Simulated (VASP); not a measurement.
Wanted: the native input for a VASP 6.6.1 run.

```
Task                   : single point
Functional             : PBE
Potentials or basis    : VASP PAW PBE potentials, release 64 (Ge_d, S, H)
Cutoff                 : 410 eV
k mesh                 : 1 × 1 × 15
Occupations            : gaussian, width 0.05 eV
Spin                   : no spin polarisation
Dipole correction      : no
Further INCAR settings : ALGO = Normal; EDIFF = 1e-06; NBANDS = 52
```

The structure of Ge2HS2 lies in POSCAR:

```
Ge2HS2
1.0
   21.5000000000      0.0000000000      0.0000000000
    0.0000000000     10.7000000000      0.0000000000
    0.0000000000      0.0000000000      3.4942930237
Ge S H
4 4 2
Direct
    0.3086621236      0.4367836088      0.5000000000
    0.4494131248      0.4367836088      0.0000000000
    0.5901641261      0.4367836088      0.5000000000
    0.7309151273      0.4367836088      0.0000000000
    0.2617451231      0.5632163912      0.0000000000
    0.4024961244      0.5632163912      0.5000000000
    0.5432471256      0.5632163912      0.0000000000
    0.6839981269      0.5632163912      0.5000000000
    0.7904057289      0.5169417841      0.0000000000
    0.2095942711      0.4929478609      0.0000000000
```

The input as run:

INCAR

```
SYSTEM = Ge2HS2
PREC = Accurate
ENCUT = 410
EDIFF = 1E-6
ISMEAR = 0
SIGMA = 0.05
LREAL = .False.
LASPH = .True.
NELM = 120
ALGO = Normal
ISIF = 2
LWAVE = .False.
LCHARG = .False.
GGA = PE
NBANDS = 52
GGA_COMPAT = .False.
```

KPOINTS

```
Automatic mesh
0
Gamma
  1 1 15
  0 0 0
```

Potentials or basis: VASP PAW PBE potentials, release 64 (Ge_d, S, H).

Launch:

```sh
$ cat potpaw_PBE.64/Ge_d/POTCAR potpaw_PBE.64/S/POTCAR potpaw_PBE.64/H/POTCAR > POTCAR
$ mpirun -np 1 vasp_std > vasp.out
```

It gave:

```
Largest force          : 1.161 eV/Å
Band gap on the k mesh : 0.29 eV (least direct gap 0.41 eV)
```

It took 7.3 min on 1 thread of Oxide Virtual Turin-like Processor, with other jobs on the host, peak memory 0.6 GiB.
